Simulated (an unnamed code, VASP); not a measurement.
Mg in VASP and in the unnamed code

```
Mg
1.0
     3.15068    0.00000    0.00000
    -1.57534    2.72857    0.00000
     0.00000    0.00000    5.02416
Mg
2
Cartesian
  0.0000 1.8190 1.2560
  1.5753 0.9095 3.7681
```

Alike in both runs: task relaxation of cell and atoms; functional LDA; k mesh 12 × 12 × 8; occupations fermi-dirac, width 0.15 eV; no spin polarisation.

|  | VASP | unnamed code |
| --- | --- | --- |
| version | VASP 6.6.1 | unnamed code |
| potentials or method | VASP PAW LDA potentials, release 64 (Mg), cutoff 600 eV | scalar-relativistic, plane waves, PAW |
| valence electrons in the cell | 4 | 20 |

|  | VASP | unnamed code | unnamed code less VASP |
| --- | --- | --- | --- |
| gap on the k mesh at the Fermi level, each at its own relaxed structure (eV) | none | none | - |
| relaxed volume (Å³/atom) | 21.47 | 21.65 | +0.173 |
| relaxed cell length with the largest relative difference (Å) | 3.138 | 3.147 | +0.0085 |

LDA's correlation is that of Perdew and Zunger in VASP and of Perdew and Wang (1992) in the unnamed code. A gap of «none» marks a metal or a gap that the smearing closes. VASP's potentials hold 4 valence electrons a cell and the unnamed code's 20, so a difference there can come from the potentials and not from the codes.

Run times:

|  | VASP | unnamed code |
| --- | --- | --- |
| wall time | not given | 2.8 s |
| run on | 1 core | 4 threads |
| processor | AMD EPYC 7R13 (Zen 3) | Arm Neoverse V2 |
| launch command | `mpirun -np 1 vasp_std > vasp.out` | `dft run input.yaml --threads 4 --pin off --max-ram 10240MiB --backend cpu --events-out ev --progress --plain --runs-dir out` |

Each time is that of a single run on a host shared with other jobs, which can slow it. The unnamed code's time covers its whole relaxation, of 4 steps. The unnamed code was a development build. These times show the scale of the cost.
